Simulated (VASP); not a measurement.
A run of VASP 6.6.1:

POSCAR

```
InSb
1.0
    0.0000000000      3.2391000000      3.2391000000
    3.2391000000      0.0000000000      3.2391000000
    3.2391000000      3.2391000000      0.0000000000
In Sb
1 1
Direct
    0.0000000000      0.0000000000      0.0000000000
    0.7500000000      0.7500000000      0.7500000000
```

Contents of INCAR.step1:

```
SYSTEM = InSb
PREC = Accurate
ENCUT = 550
ISMEAR = -5
SIGMA = 0.1
LREAL = .FALSE.
LASPH = .TRUE.
NELM = 120
GGA = PE
ALGO = Normal
EDIFF = 1E-5
LWAVE = .TRUE.
LCHARG = .FALSE.
GGA_COMPAT = .FALSE.
IBRION = 2
ISIF = 3
EDIFFG = -0.005
NELMIN = 4
NSW = 100
```

The input INCAR.step2:

```
SYSTEM = InSb
PREC = Accurate
ENCUT = 550
EDIFF = 1E-7
ISMEAR = -5
SIGMA = 0.1
LREAL = .FALSE.
LASPH = .TRUE.
NELM = 120
ALGO = Normal
ISIF = 3
LWAVE = .FALSE.
LCHARG = .FALSE.
METAGGA = R2SCAN
LMIXTAU = .TRUE.
IBRION = 2
NSW = 100
EDIFFG = -0.002
ISTART = 1
GGA_COMPAT = .FALSE.
NELMIN = 4
```

The input KPOINTS:

```
Automatic mesh
0
G
  12 12 12
  0 0 0
```

Potentials or basis: VASP PAW PBE potentials, release 64 (In_d, Sb).

Command:

```bash
$ cat potpaw_PBE.64/In_d/POTCAR potpaw_PBE.64/Sb/POTCAR > POTCAR
$ cp INCAR.step1 INCAR
$ mpirun -np 1 vasp_std > vasp.out
$ cp INCAR.step2 INCAR
$ mpirun -np 1 vasp_std > vasp.out
```

Hardware: 1 thread of AMD EPYC 9755 128-Core Processor (shared host).

How long does it take, and how much memory?

Run time: 39 min on 1 thread of AMD EPYC 9755 128-Core Processor, on a shared host, peak memory 0.26 GiB. Counts: k points 72, ion steps 3.
